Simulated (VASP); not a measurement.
# Al3Ga13N16 (P1) in VASP: further runs, part 2 of 2

VASP 6.6.1.

## (3) Relaxation of volume and atoms at fixed shape, PBEsol

File INCAR:

```
SYSTEM = Al3Ga13N16
PREC = Accurate
ENCUT = 600
EDIFF = 1E-7
ISMEAR = -1
SIGMA = 0.05
LREAL = Auto
LASPH = .True.
NELM = 60
ALGO = Normal
ISIF = 8
LWAVE = .False.
LCHARG = .False.
GGA = PS
IBRION = 2
NSW = 100
EDIFFG = -0.03
ISYM = 0
LUSENCCL = .False.
```

File KPOINTS:

```
Automatic mesh
0
Gamma
  1 1 1
  0.25 0.25 0.25
```

File POSCAR:

```
Al3Ga13N16
1.0
    8.9504900000      0.0000000000      0.0000000000
    0.0000000000      8.9504900000      0.0000000000
    0.0000000000      0.0000000000      8.9504900000
Ga Al N
26 6 32
Direct
    0.9956430000      0.0011890000      0.9993160000
    0.9967670000      0.5043420000      0.9999070000
    0.9990630000      0.4998420000      0.4947240000
    0.4983740000      0.9991760000      0.0006030000
    0.5018210000      0.0002020000      0.4984860000
    0.5012060000      0.4969780000      0.5000620000
    0.2493290000      0.2525420000      0.9982990000
    0.2515270000      0.2483640000      0.4999150000
    0.2480730000      0.7527450000      0.0002180000
    0.2460880000      0.7492150000      0.5018680000
    0.7497890000      0.2480250000      0.0006330000
    0.7465260000      0.2491970000      0.4986930000
    0.7539230000      0.7513420000      0.9970750000
    0.7488080000      0.7527050000      0.4918910000
    0.2492830000      0.9993000000      0.2491930000
    0.2481930000      0.9957200000      0.7478920000
    0.2518680000      0.5005890000      0.2475340000
    0.2507400000      0.5016970000      0.7485190000
    0.7532030000      0.9989920000      0.2478220000
    0.7471600000      0.0000790000      0.7526700000
    0.7557340000      0.4980930000      0.2533490000
    0.9987460000      0.2511260000      0.2506180000
    0.9970530000      0.2505950000      0.7461730000
    0.0025030000      0.7517210000      0.2471980000
    0.4989570000      0.2539180000      0.2486460000
    0.5014520000      0.7448620000      0.2502320000
    0.0012850000      0.9980830000      0.4984860000
    0.5014510000      0.5001790000      0.9985990000
    0.7458940000      0.5005310000      0.7503360000
    0.9963720000      0.7530140000      0.7493850000
    0.4985040000      0.2489200000      0.7494660000
    0.4988270000      0.7481700000      0.7485790000
    0.1282450000      0.1227910000      0.1234220000
    0.1260980000      0.1255910000      0.6240480000
    0.1252950000      0.6247900000      0.1274210000
    0.1230000000      0.6210940000      0.6212630000
    0.6249560000      0.1264050000      0.1248740000
    0.6218480000      0.1252770000      0.6265020000
    0.6262960000      0.6239350000      0.1233900000
    0.6218520000      0.6248950000      0.6272890000
    0.3758910000      0.3748060000      0.1284500000
    0.3782520000      0.3750220000      0.6283590000
    0.3761570000      0.8707970000      0.1265880000
    0.3771190000      0.8732310000      0.6221100000
    0.8777890000      0.3732960000      0.1305960000
    0.8776690000      0.3760460000      0.6244970000
    0.8705770000      0.8749580000      0.1304750000
    0.8710260000      0.8764240000      0.6210720000
    0.3771190000      0.1236610000      0.3729580000
    0.3746740000      0.1247180000      0.8729420000
    0.3779110000      0.6247370000      0.3746340000
    0.3739790000      0.6260640000      0.8714360000
    0.8784070000      0.1280460000      0.3719200000
    0.8755210000      0.1246040000      0.8693840000
    0.8704550000      0.6215240000      0.3827920000
    0.8749190000      0.6261430000      0.8738830000
    0.1272480000      0.3728330000      0.3704070000
    0.1205360000      0.3757130000      0.8823300000
    0.1255330000      0.8767490000      0.3755130000
    0.1271990000      0.8736520000      0.8721640000
    0.6235080000      0.3747960000      0.3770930000
    0.6230420000      0.3741820000      0.8780880000
    0.6258070000      0.8754900000      0.3743630000
    0.6238530000      0.8815100000      0.8726700000
```

Potentials or basis: VASP PAW PBE potentials, release 64 (Ga_d, Al, N).

On the command line:

```bash
cat potpaw_PBE.64/Ga_d/POTCAR potpaw_PBE.64/Al/POTCAR potpaw_PBE.64/N/POTCAR > POTCAR
mpirun -np 1 vasp_std > vasp.out
```

It took 46 min on 1 × NVIDIA H100 80GB with 1 thread of AMD EPYC 7R13 (Zen 3), shared host; peak memory 2 GiB.

It converged, with:

- Free energy: -434.8419 eV
- Relaxed volume: 11.18 Å³/atom
- Relaxed cell: a = 8.945 Å, b = 8.945 Å, c = 8.945 Å, α = 90.00°, β = 90.00°, γ = 90.00°
- Space group after relaxing (to 0.1 Å): P1 (No. 1)
- Energy gained by relaxing: 20.5 meV/atom
- Ionic steps: 14
- Pressure after relaxing: 0.0 GPa
- Largest force after relaxing: 0.024 eV/Å
- Band gap on the k mesh: 3.33 eV

Forces on the atoms (eV/Å):
```
Ga  -0.003  0.006  0.012
Ga   0.003 -0.003  0.006
Ga   0.003  0.003  0.004
Ga  -0.002 -0.001  0.009
Ga  -0.002  0.005 -0.006
Ga   0.000 -0.003 -0.008
Ga   0.006  0.001  0.011
Ga   0.008 -0.001  0.002
Ga   0.010 -0.003  0.000
Ga  -0.005  0.007 -0.012
Ga  -0.010  0.004 -0.004
Ga   0.000 -0.003 -0.006
Ga   0.000  0.001  0.012
Ga   0.002  0.003  0.000
Ga   0.004 -0.001  0.010
Ga   0.002  0.010 -0.002
Ga  -0.001 -0.006 -0.003
Ga   0.008 -0.003 -0.006
Ga  -0.008  0.008  0.006
Ga   0.004  0.007 -0.012
Ga  -0.009  0.001  0.007
Ga   0.006 -0.005  0.000
Ga   0.008 -0.003 -0.006
Ga   0.010  0.004  0.005
Ga   0.003 -0.001  0.009
Ga   0.004  0.008 -0.006
Al   0.004  0.002 -0.014
Al  -0.006 -0.007  0.009
Al   0.006 -0.005  0.011
Al  -0.003 -0.009 -0.001
Al   0.007  0.010  0.000
Al  -0.004  0.002 -0.001
N   -0.006  0.010  0.014
N   -0.001 -0.013 -0.004
N    0.005 -0.003 -0.002
N   -0.001 -0.005 -0.004
N   -0.002 -0.006  0.015
N    0.013 -0.001  0.008
N    0.004  0.004 -0.007
N    0.002  0.002 -0.018
N    0.004 -0.002 -0.006
N   -0.004 -0.002 -0.006
N   -0.008  0.012  0.004
N   -0.003 -0.004  0.005
N    0.007 -0.004 -0.005
N   -0.001  0.002  0.001
N    0.001 -0.015 -0.007
N   -0.004  0.004 -0.008
N   -0.008 -0.002 -0.022
N   -0.008 -0.005 -0.001
N   -0.001  0.002  0.011
N   -0.003  0.000  0.017
N    0.004 -0.004 -0.002
N   -0.002  0.002  0.006
N   -0.004  0.002 -0.001
N   -0.010  0.001 -0.005
N   -0.014 -0.003 -0.002
N   -0.004 -0.001 -0.006
N   -0.001  0.002 -0.001
N    0.003  0.003  0.004
N   -0.001  0.000 -0.009
N    0.000  0.001  0.006
N   -0.001  0.002  0.002
N    0.004 -0.013 -0.004
```

The path:
| step | energy change (eV) | largest force (eV/Å) | pressure (GPa) | volume (Å³) |
| --- | --- | --- | --- | --- |
| 1 | 0.0000 | 1.8467 | 0.25 | 717.04 |
| 2 | -1.0340 | 1.0521 | -0.72 | 718.86 |
| 3 | -1.1035 | 0.6355 | -0.65 | 718.49 |
| 4 | -1.2464 | 0.3306 | 0.44 | 714.17 |
| 5 | -1.2482 | 0.3166 | 0.33 | 714.60 |
| 6 | -1.2932 | 0.1305 | -0.04 | 715.92 |
| 7 | -1.2947 | 0.1423 | -0.12 | 716.21 |
| 8 | -1.3053 | 0.0818 | 0.02 | 715.64 |
| 9 | -1.3057 | 0.0944 | 0.07 | 715.50 |
| 10 | -1.3098 | 0.0486 | -0.01 | 715.79 |
| 11 | -1.3102 | 0.0589 | -0.05 | 715.91 |
| 12 | -1.3120 | 0.0328 | 0.01 | 715.68 |
| 13 | -1.3120 | 0.0354 | 0.02 | 715.65 |
| 14 | -1.3129 | 0.0236 | 0.00 | 715.73 |

Final structure:
```
CELL_PARAMETERS angstrom
8.94506 0.00000 0.00000
0.00000 8.94506 0.00000
0.00000 0.00000 8.94506
ATOMIC_POSITIONS crystal
Ga 0.99986 0.99905 0.99818
Ga 0.99887 0.50093 0.99763
Ga 0.99918 0.50047 0.50136
Ga 0.49987 0.99984 0.99768
Ga 0.49996 0.99970 0.50137
Ga 0.50051 0.50017 0.50222
Ga 0.25118 0.25055 0.99841
Ga 0.24990 0.24951 0.50088
Ga 0.25061 0.74918 0.99757
Ga 0.24922 0.75043 0.50130
Ga 0.74833 0.25146 0.99757
Ga 0.74972 0.24992 0.50128
Ga 0.74900 0.74851 0.99699
Ga 0.75029 0.74972 0.50226
Ga 0.24929 0.99960 0.25017
Ga 0.24988 0.99922 0.74895
Ga 0.25058 0.49997 0.24884
Ga 0.25120 0.50085 0.75005
Ga 0.75032 0.99993 0.25010
Ga 0.74961 0.99902 0.74881
Ga 0.74904 0.50018 0.24888
Ga 0.99955 0.24937 0.25015
Ga 0.99908 0.25017 0.74874
Ga 0.99966 0.75049 0.25015
Ga 0.49968 0.25080 0.24884
Ga 0.50013 0.74896 0.24895
Al 0.99946 0.99919 0.50085
Al 0.50056 0.49998 0.99690
Al 0.74832 0.50062 0.75023
Al 0.99891 0.74979 0.74907
Al 0.50059 0.25123 0.75028
Al 0.50036 0.74862 0.74999
N 0.12535 0.12490 0.12341
N 0.12177 0.12212 0.62210
N 0.12458 0.62535 0.12400
N 0.12248 0.62743 0.62826
N 0.62507 0.12494 0.12389
N 0.62195 0.12779 0.62814
N 0.62203 0.62163 0.12069
N 0.62507 0.62535 0.63092
N 0.37827 0.37850 0.12065
N 0.37718 0.37202 0.62784
N 0.37452 0.87502 0.12404
N 0.37825 0.87126 0.62806
N 0.87461 0.37496 0.12397
N 0.87107 0.37839 0.62812
N 0.87385 0.87410 0.12343
N 0.88051 0.87510 0.62508
N 0.37523 0.12490 0.37484
N 0.37752 0.12773 0.87076
N 0.37471 0.62487 0.37588
N 0.38101 0.62503 0.87415
N 0.87729 0.12211 0.37869
N 0.87406 0.12494 0.87424
N 0.87410 0.62487 0.37477
N 0.87449 0.62489 0.86775
N 0.12508 0.37545 0.37535
N 0.12497 0.37510 0.87390
N 0.12203 0.87771 0.37805
N 0.12220 0.87144 0.87117
N 0.62492 0.37510 0.37527
N 0.62192 0.37841 0.87094
N 0.62510 0.87426 0.37542
N 0.62201 0.87215 0.87095
```

Levels at points of the mesh, in eV from the valence-band top:
```tsv
k point	band 254	band 255	band 256	band 257	band 258	band 259	band 260	band 261	band 262	band 263
(0.25, 0.25, 0.25)	-0.42	-0.39	-0.34	-0.01	0.00	3.34	4.11	4.12	4.12	4.68
```

Caveat: the PAW data sets were made with another functional, which shifts forces and pressure a little; a shifted mesh leaves out Γ, where band edges can lie. A k mesh can miss the band edges.

## (4) Single point, HSE06

File POSCAR:

```
Al3Ga13N16
1.0
    8.9503080000      0.0000000000      0.0000000000
    0.0000000000      8.9503080000      0.0000000000
    0.0000000000      0.0000000000      8.9503080000
Ga Al N
26 6 32
Direct
    0.9998270000      0.9990070000      0.9983210000
    0.9988660000      0.5009080000      0.9975420000
    0.9992740000      0.5006290000      0.5014390000
    0.4999490000      0.9997520000      0.9976300000
    0.5000550000      0.9998360000      0.5014400000
    0.5006860000      0.5002780000      0.5020620000
    0.2512100000      0.2505090000      0.9986300000
    0.2498990000      0.2496010000      0.5009080000
    0.2506530000      0.7492940000      0.9976110000
    0.2492450000      0.7506980000      0.5012950000
    0.7482510000      0.2515460000      0.9975950000
    0.7499390000      0.2499950000      0.5012760000
    0.7489190000      0.7484110000      0.9969840000
    0.7503450000      0.7499330000      0.5023380000
    0.2493420000      0.9997210000      0.2502750000
    0.2496950000      0.9991860000      0.7490710000
    0.2505980000      0.4999840000      0.2489110000
    0.2513330000      0.5009640000      0.7501440000
    0.7502760000      0.9999630000      0.2501080000
    0.7497610000      0.9990900000      0.7488500000
    0.7490030000      0.5003680000      0.2488320000
    0.9995190000      0.2494530000      0.2501830000
    0.9992570000      0.2500330000      0.7486780000
    0.9998160000      0.7504530000      0.2500870000
    0.4997990000      0.2507880000      0.2489510000
    0.5001510000      0.7490680000      0.2488390000
    0.9994080000      0.9990240000      0.5004710000
    0.5004440000      0.4996040000      0.9968610000
    0.7480620000      0.5002880000      0.7501440000
    0.9985230000      0.7494740000      0.7489610000
    0.5003640000      0.2510250000      0.7501530000
    0.5002250000      0.7483840000      0.7499070000
    0.1252400000      0.1249340000      0.1235710000
    0.1217100000      0.1218390000      0.6218040000
    0.1246320000      0.6252280000      0.1239110000
    0.1226860000      0.6275480000      0.6283180000
    0.6250100000      0.1248270000      0.1239420000
    0.6222110000      0.1279520000      0.6282200000
    0.6217640000      0.6215200000      0.1205090000
    0.6253120000      0.6255540000      0.6308470000
    0.3783120000      0.3784720000      0.1208780000
    0.3773220000      0.3722080000      0.6277870000
    0.3744200000      0.8751800000      0.1240810000
    0.3783130000      0.8714400000      0.6281950000
    0.8746000000      0.3749710000      0.1239420000
    0.8712850000      0.3784710000      0.6282010000
    0.8737550000      0.8738950000      0.1234220000
    0.8806710000      0.8754110000      0.6251420000
    0.3752040000      0.1249630000      0.3747930000
    0.3774270000      0.1276880000      0.8708690000
    0.3746820000      0.6249440000      0.3759310000
    0.3811140000      0.6251700000      0.8745830000
    0.8773120000      0.1221870000      0.3786690000
    0.8740810000      0.1249860000      0.8743530000
    0.8740660000      0.6249740000      0.3747650000
    0.8742010000      0.6246610000      0.8676680000
    0.1249420000      0.3754640000      0.3753840000
    0.1250650000      0.3749850000      0.8737870000
    0.1221760000      0.8777430000      0.3779670000
    0.1219340000      0.8712080000      0.8710270000
    0.6250050000      0.3750800000      0.3751820000
    0.6218290000      0.3782460000      0.8709570000
    0.6250340000      0.8742980000      0.3754210000
    0.6219350000      0.8719180000      0.8706960000
```

File INCAR.step1:

```
PREC = Accurate
ENCUT = 520
EDIFF = 1E-5
ISMEAR = -1
SIGMA = 0.05
LREAL = Auto
LASPH = T
NELM = 60
ALGO = Normal
ISIF = 2
LWAVE = T
LCHARG = F
GGA = PE
NBANDS = 296
LUSENCCL = F
```

File INCAR.step2:

```
PREC = Accurate
ENCUT = 520
EDIFF = 1E-7
ISMEAR = -1
SIGMA = 0.05
LREAL = Auto
LASPH = T
NELM = 60
ALGO = Normal
ISIF = 2
LWAVE = F
LCHARG = F
GGA = PE
LHFCALC = T
HFSCREEN = 0.2079
PRECFOCK = Fast
ISTART = 1
NBANDS = 296
LUSENCCL = F
```

File KPOINTS:

```
Automatic mesh
0
Gamma
  1 1 1
```

Potentials or basis: VASP PAW PBE potentials, release 64 (Ga_d, Al, N).

On the command line:

```bash
cat potpaw_PBE.64/Ga_d/POTCAR potpaw_PBE.64/Al/POTCAR potpaw_PBE.64/N/POTCAR > POTCAR
cp INCAR.step1 INCAR
mpirun -np 1 vasp_gam > vasp.out
cp INCAR.step2 INCAR
mpirun -np 1 vasp_gam > vasp.out
```

OUTCAR:

```text
PREC = Accurate
   ENCUT = 520
   EDIFF = 1E-7
   ISMEAR = -1
   LREAL = Auto
   LASPH = T
   NELM = 60
   ISIF = 2
   GGA = PE
   LHFCALC = T
   HFSCREEN = 0.2079
   PRECFOCK = Fast
   ISTART = 1

 ion  position               nearest neighbor table
   1  1.000  0.999  0.998-  54 1.94  47 1.94  33 1.95  60 1.95
   2  0.999  0.501  0.998-  58 1.94  35 1.95  45 1.95  56 1.96
   3  0.999  0.501  0.501-  55 1.94  57 1.95  46 1.95  36 1.95  30 3.14
   4  0.500  1.000  0.998-  37 1.95  43 1.95  64 1.95  50 1.95
   5  0.500  1.000  0.501-  63 1.95  49 1.95  44 1.95  38 1.95
   6  0.501  0.500  0.502-  61 1.95  51 1.95  42 1.95  40 1.96  29 3.14  32 3.14
   7  0.251  0.251  0.999-  58 1.94  33 1.95  50 1.95  41 1.95
   8  0.250  0.250  0.501-  49 1.94  57 1.94  42 1.95  34 1.95
   9  0.251  0.749  0.998-  43 1.94  35 1.95  60 1.95  52 1.95
  10  0.249  0.751  0.501-  51 1.95  36 1.95  44 1.95  59 1.95
  11  0.748  0.252  0.998-  54 1.94  45 1.94  37 1.94  62 1.96  31 3.13  28 3.14  29 3.14
  12  0.750  0.250  0.501-  61 1.94  38 1.95  46 1.95  53 1.95
  13  0.749  0.748  0.997-  47 1.95  64 1.95  39 1.95  56 1.96  29 3.13  32 3.14
[... 353 lines left out ...]

 k-point     1 :       0.0000    0.0000    0.0000
  band No.  band energies     occupation
      1     -12.6792      2.00000
      2     -12.1581      2.00000
      3     -12.1429      2.00000
      4     -12.1326      2.00000
      5     -12.1276      2.00000
      6     -12.1153      2.00000
[... 262 lines left out ...]
    269      11.0019      0.00000
    270      11.1326      0.00000
 [bands above 270 left out]

------------------------ aborting loop because EDIFF is reached ----------------------------------------

  FORCE on cell =-STRESS in cart. coord.  units (eV):
  Direction    XX          YY          ZZ          XY          YZ          ZX
  --------------------------------------------------------------------------------------
  -------------------------------------------------------------------------------------
  Total       -3.8136676     -3.6841440     -3.8357369     -0.0153755     -0.0218076     -0.0307012
  in kB       -8.5219598     -8.2325284     -8.5712755     -0.0343579     -0.0487310     -0.0686044
  external PRESSURE =      -8.4419212 kB  Pullay stress =       0.0000000 kB

 VOLUME and BASIS-vectors are now :
 -----------------------------------------------------------------------------
  energy-cutoff  :      520.00
  volume of cell :      716.99
      direct lattice vectors                 reciprocal lattice vectors
     8.950308000  0.000000000  0.000000000     0.111727999  0.000000000  0.000000000
     0.000000000  8.950308000  0.000000000     0.000000000  0.111727999  0.000000000
     0.000000000  0.000000000  8.950308000     0.000000000  0.000000000  0.111727999

 POSITION                                       TOTAL-FORCE (eV/Angst)
 -----------------------------------------------------------------------------------
      8.94876      8.94142      8.93528        -0.026605     -0.001770     -0.010637
      8.94016      4.48328      8.92831         0.015320     -0.027603     -0.008968
      8.94381      4.48078      4.48803        -0.019745      0.020748      0.002602
      4.47470      8.94809      8.92910         0.001538     -0.010142     -0.006433
      4.47565      8.94884      4.48804        -0.005691      0.003954     -0.001727
      4.48129      4.47764      4.49361         0.004076     -0.014990      0.007578
[... 56 lines left out ...]
      5.59425      7.82524      3.36013         0.007715      0.012147      0.005684
      5.56651      7.80393      7.79300        -0.030685     -0.033335     -0.026015
 -----------------------------------------------------------------------------------
    total drift:                                0.000316     -0.002534     -0.019118

  FREE ENERGIE OF THE ION-ELECTRON SYSTEM (eV)
  ---------------------------------------------------
  free  energy   TOTEN  =      -486.7831280727 eV

  energy  without entropy=     -486.7831280727  energy(sigma->0) =     -486.78312807
```

OUTCAR.step1:

```text
PREC = Accurate
   ENCUT = 520
   EDIFF = 1E-5
   ISMEAR = -1
   LREAL = Auto
[... 664 lines left out ...]
      4.47565      8.94884      4.48804        -0.005452      0.002934     -0.004463
      4.48129      4.47764      4.49361         0.001979     -0.002677      0.008030
[... 56 lines left out ...]
      5.59425      7.82524      3.36013        -0.000408      0.008589      0.000538
      5.56651      7.80393      7.79300        -0.095562     -0.089185     -0.087349
 -----------------------------------------------------------------------------------
    total drift:                                0.006255     -0.001461     -0.009724

  FREE ENERGIE OF THE ION-ELECTRON SYSTEM (eV)
  ---------------------------------------------------
  free  energy   TOTEN  =      -402.7607145471 eV

  energy  without entropy=     -402.7607145432  energy(sigma->0) =     -402.76071455
```

It took 17 min on 1 × NVIDIA H100 80GB with 1 thread of AMD EPYC 7R13 (Zen 3), shared host; peak memory 1.6 GiB.

What came out:

- Free energy: -486.7831 eV
- Pressure: -0.8 GPa
- Largest force: 0.095 eV/Å
- Band gap on the k mesh: 3.48 eV

Forces on the atoms (eV/Å):
```
Ga  -0.027 -0.002 -0.011
Ga   0.015 -0.028 -0.009
Ga  -0.020  0.021  0.003
Ga   0.002 -0.010 -0.006
Ga  -0.006  0.004 -0.002
Ga   0.004 -0.015  0.008
Ga  -0.001  0.024 -0.023
Ga   0.005 -0.022 -0.006
Ga  -0.005 -0.010  0.005
Ga   0.007 -0.007  0.023
Ga   0.009 -0.024  0.005
Ga  -0.025  0.023  0.021
Ga  -0.033 -0.009 -0.031
Ga   0.023 -0.001 -0.011
Ga   0.001  0.012 -0.001
Ga   0.000 -0.013 -0.030
Ga  -0.004  0.009 -0.004
Ga   0.013 -0.015  0.021
Ga   0.003 -0.014  0.003
Ga  -0.011  0.012  0.014
Ga  -0.008 -0.022 -0.001
Ga   0.009 -0.001 -0.006
Ga  -0.017 -0.007  0.010
Ga  -0.018  0.001  0.005
Ga   0.010 -0.006  0.001
Ga  -0.022 -0.006 -0.003
Al   0.041  0.025  0.028
Al   0.000  0.056  0.022
Al   0.036  0.048 -0.006
Al   0.061  0.022 -0.007
Al   0.010  0.024 -0.010
Al   0.040  0.039  0.037
N    0.007 -0.003  0.011
N   -0.039 -0.027 -0.035
N    0.004  0.010  0.005
N   -0.074  0.041  0.029
N    0.002  0.012  0.004
N   -0.055  0.038  0.039
N   -0.012 -0.045 -0.033
N   -0.041 -0.039  0.064
N    0.042  0.024 -0.073
N    0.033 -0.062  0.041
N   -0.002  0.009  0.001
N    0.040 -0.077  0.037
N   -0.004  0.013  0.003
N   -0.068  0.031  0.035
N    0.015  0.006  0.010
N    0.058 -0.041 -0.038
N    0.001  0.004 -0.001
N    0.043  0.049 -0.045
N    0.003  0.011 -0.001
N    0.066 -0.035 -0.046
N    0.044 -0.076  0.034
N    0.006  0.003  0.002
N    0.010  0.008  0.004
N    0.001  0.005 -0.072
N    0.007  0.005  0.002
N    0.006  0.008  0.011
N   -0.074  0.043  0.032
N   -0.045 -0.033 -0.005
N    0.011  0.008  0.000
N   -0.056  0.025 -0.034
N    0.008  0.012  0.006
N   -0.031 -0.033 -0.026
```

Caveat: the k points lie up to 0.70 Å⁻¹ apart; the PAW data sets were made with another functional, which shifts forces and pressure a little. A k mesh can miss the band edges.

## (5) Overview

```tsv
task	level	cell	k mesh	cutoff (eV)	grid for exact exchange (PRECFOCK)	share of exact exchange	screening parameter	gap on the mesh (eV)	pressure (GPa)	largest force (eV/Å)
single point	PBEsol	a = 8.950 Å, 64 atoms, atomic positions A	1 × 1 × 1, shifted	520	-	-	-	3.32	-0.2	0.05
relaxation of volume and atoms at fixed shape	PBEsol	relaxed from a = 8.950 Å, 64 atoms, atomic positions B	1 × 1 × 1, shifted	600	-	-	-	3.33	0.0	0.02
single point	HSE06	a = 8.950 Å, 64 atoms, atomic positions A	1 × 1 × 1	520	Fast	0.25	0.2079 1/Å	3.48	-0.8	0.09
```

Alike in all rows: potentials or basis VASP PAW PBE potentials, release 64 (Ga_d, Al, N); no spin polarisation; smearing fermi-dirac 0.05 eV.

Caveats: some runs use coarse meshes; the PAW data sets were made with another functional, which shifts forces and pressure a little; a shifted mesh leaves out Γ, where band edges can lie (at least some runs).

Absolute energies hang on the potentials; compare differences alone.
